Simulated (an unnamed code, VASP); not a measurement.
One calculation of MgSe, two programs

```
Mg Se
1.0
     4.21950   -0.01055   -0.01055
    -2.11888    3.65947   -0.00386
    -0.01696   -0.01696    6.78470
Mg Se
2 2
Direct
  0.66744 0.33380 0.49764
  0.33381 0.66712 0.99764
  0.66466 0.33286 0.87736
  0.33408 0.66622 0.37736
```

Change from the starting cell: equal xy, yz and zx engineering shears of -0.5 %.

Alike in both runs: functional PBEsol; k mesh 6 × 6 × 4; no spin polarisation.

The unnamed code relaxed the structure, and its values are those at the end. VASP's run is a single point on that final structure, the one shown.

```csv
,VASP,unnamed code
version,VASP 6.6.1,unnamed code
potentials or method,"VASP PAW PBE potentials, release 64 (Mg, Se), cutoff 600 eV","all-electron LAPW, scalar-relativistic"
occupations,"gaussian, width 0.01 eV",fixed
```

|  | VASP | unnamed code | unnamed code less VASP |
| --- | --- | --- | --- |
| gap on the k mesh at the Fermi level (eV) | 2.52 | 2.52 | -0.002 |
| pressure (GPa) | 0.0 | 0.0 | -0.02 |

VASP's potentials were made for PBE, not for PBEsol. The unnamed code ran all-electron here, and VASP with PAW potentials.

Run times:

|  | unnamed code | VASP |
| --- | --- | --- |
| wall time | 155 s | not given |
| run on | 2 threads | 1 core |
| processor | Intel Xeon Platinum 8488C (Sapphire Rapids) | Intel Xeon Platinum 8259CL (Skylake/Cascade Lake) |
| launch command | `dft run input.yaml --threads 2 --pin off --max-ram 6144MiB --backend cpu --events-out ev --progress --plain --runs-dir out` | `mpirun -np 1 vasp_std > vasp.out` |

Each run was timed once on a host shared with other jobs, which can slow it. The unnamed code's time covers its whole relaxation, of 3 steps. The unnamed code was a development build. These times show the scale of the cost.
